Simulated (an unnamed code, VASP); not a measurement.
**Two plane-wave programs on Li2ZnO2**

```
Li Zn O
1.0
     3.70698   -3.17232   -0.01563
     3.70698    3.17232   -0.01563
    -1.83535    0.00000    4.95031
Li Zn O
4 2 4
Direct
  0.00612 0.51247 0.98956
  0.51247 0.00612 0.98956
  0.54457 0.54457 0.10873
  0.90897 0.90897 0.58953
  0.04027 0.04027 0.12513
  0.41277 0.41277 0.60041
  0.22211 0.71916 0.83103
  0.81867 0.81867 0.21629
  0.71916 0.22211 0.83103
  0.31448 0.31448 0.21872
```

Change from the starting cell: the structure that the rattled cell fell into.

Alike in both runs: functional PBE; k mesh 6 × 6 × 6; occupations gaussian, width 0.02 eV; no spin polarisation.

The unnamed code relaxed the structure, and its values are those at the end. VASP's run is a single point on that final structure, the one shown.

```csv
,VASP,unnamed code
version,VASP 6.6.1,unnamed code
potentials or method,"VASP PAW PBE potentials, release 64 (Li_sv, Zn, O), cutoff 520 eV","scalar-relativistic, plane waves, PAW"
valence electrons in the cell,60,60
```

```tsv
	VASP	unnamed code	unnamed code less VASP
gap on the k mesh at the Fermi level (eV)	1.85	1.86	+0.003
least direct gap on the mesh (eV)	1.85	1.86	+0.003
rms of the force components (eV/Å)	0.031	0.003	-0.0281
```

With one functional, cell and mesh, what is left measures potentials, basis and numerics.

Noted on VASP's run: the cutoff is short for stress, so the pressure is rough.

Run times:

- unnamed code: 53 s of wall time on 1 thread of an Intel Xeon 6975P-C (Granite Rapids), started by `dft run input.yaml --threads 1 --pin off --max-ram 2560MiB --backend cpu --events-out ev --progress --plain --runs-dir out`.

Each run was timed once on a host shared with other jobs, which can slow it. The unnamed code's time covers its whole relaxation, of 4 steps. The unnamed code was a development build.
